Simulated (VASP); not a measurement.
Input of a VASP 6.6.1 run:

The input INCAR:

```
SYSTEM = BaO6
  PREC = Accurate
  ENCUT = 600
  EDIFF = 1E-6
  ISMEAR = 0
  SIGMA = 0.1
  LREAL = .False.
  LASPH = .True.
  NELM = 100
  ALGO = Normal
  ISIF = 3
  LWAVE = .False.
  LCHARG = .False.
  GGA = PE
  IBRION = 2
  NSW = 90
  EDIFFG = -0.04
```

Contents of KPOINTS:

```
regular mesh
0
Gamma
  4 4 4
  0 0 0
```

The input POSCAR:

```
BaO6
1.0
    4.9623695390      0.0000000000      0.0000000000
    0.0000000000      4.9623695390      0.0000000000
    0.0000000000      0.0000000000      4.9623695390
Ba O
1 6
Direct
    0.0000000000      0.0000000000      0.0000000000
    0.5000000000      0.5000000000      0.2000000000
    0.5000000000      0.5000000000      0.8000000000
    0.2000000000      0.5000000000      0.5000000000
    0.8000000000      0.5000000000      0.5000000000
    0.5000000000      0.2000000000      0.5000000000
    0.5000000000      0.8000000000      0.5000000000
```

Potentials or basis: VASP PAW PBE potentials, release 64 (Ba_sv, O).

Run with:

```console
$ cat potpaw_PBE.64/Ba_sv/POTCAR potpaw_PBE.64/O/POTCAR > POTCAR
$ mpirun -np 1 vasp_std > vasp.out
```

Problem. Predict the band gap on the k mesh.

Solution. Zero (bands 23 and 24 overlap by 1.15 eV).

Problem. Estimate the relaxed cell.

Solution. a = 4.808 Å, b = 4.808 Å, c = 4.808 Å, α = 90.00°, β = 90.00°, γ = 90.00°.

Final structure:
```cif
data_structure
_symmetry_space_group_name_H-M 'P 1'
_symmetry_Int_Tables_number 1
_cell_length_a 4.8076
_cell_length_b 4.8076
_cell_length_c 4.8076
_cell_angle_alpha 90.000
_cell_angle_beta 90.000
_cell_angle_gamma 90.000
_cell_volume 111.12
loop_
_atom_site_label
_atom_site_type_symbol
_atom_site_fract_x
_atom_site_fract_y
_atom_site_fract_z
_atom_site_occupancy
Ba1 Ba 0.00000 0.00000 0.00000 1
O1 O 0.50000 0.50000 0.13710 1
O2 O 0.50000 0.50000 0.86290 1
O3 O 0.13710 0.50000 0.50000 1
O4 O 0.86290 0.50000 0.50000 1
O5 O 0.50000 0.13710 0.50000 1
O6 O 0.50000 0.86290 0.50000 1
```

Caveat: spin-orbit coupling is left out, which moves the levels of the heavy elements.

Cost: the PBE cell relaxation behind this (7 atoms in its input) took 7 min on one MPI rank of Intel Xeon Platinum 8259CL (Skylake/Cascade Lake). The host was shared, so the time is rough.
